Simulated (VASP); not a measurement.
Input of a VASP 6.6.1 run:

Contents of INCAR:

```
PREC     = Accurate       # precision mode
ENCUT    = 600            # plane-wave cutoff, eV
EDIFF    = 1E-6           # SCF threshold, eV
ISMEAR   = -1             # smearing method
SIGMA    = 0.1            # smearing width, eV
LREAL    = False          # projectors in reciprocal space
LASPH    = True           # aspherical terms in the spheres
NELM     = 120            # most SCF steps
ALGO     = Normal         # electronic algorithm
ISIF     = 2              # what is computed and relaxed
LWAVE    = False          # write WAVECAR
LCHARG   = False          # write CHGCAR
GGA      = PS             # functional
NBANDS   = 72             # bands
GGA_COMPAT= False
```

Contents of KPOINTS:

```
regular mesh
0
Gamma
  4 4 3
```

POSCAR

```
Lu2Tl
1.0
    2.5996313990      4.5026936639      0.0000000000
   -2.5996313990      4.5026936639      0.0000000000
    0.0000000000      0.0000000000      6.5380411643
Lu Tl
4 2
Direct
    0.0000000000      0.0000000000      0.0000000000
    0.0000000000      0.0000000000      0.5000000000
    0.3333333333      0.3333333333      0.7500000000
    0.6666666667      0.6666666667      0.2500000000
    0.3333333333      0.3333333333      0.2500000000
    0.6666666667      0.6666666667      0.7500000000
```

Potentials or basis: VASP PAW PBE potentials, release 64 (Lu, Tl_d).

Launch:

```bash
$ cat potpaw_PBE.64/Lu/POTCAR potpaw_PBE.64/Tl_d/POTCAR > POTCAR
$ mpirun -np 1 vasp_std > vasp.out
```

(1) Estimate the band gap on the k mesh.

(2) What does it give for the pressure?

Answers

(1) zero (bands 63 and 64 overlap by 0.36 eV).

(2) 0.2 GPa.

Caveat: the PAW data sets were made with another functional, which shifts forces and pressure a little; spin-orbit coupling is left out, which moves the levels of the heavy elements.

Cost: the PBEsol single point behind this (6 atoms in its input) took 3.6 min of wall time on one MPI rank of Intel Xeon 8481C. The host was shared with other jobs, which can slow a run.
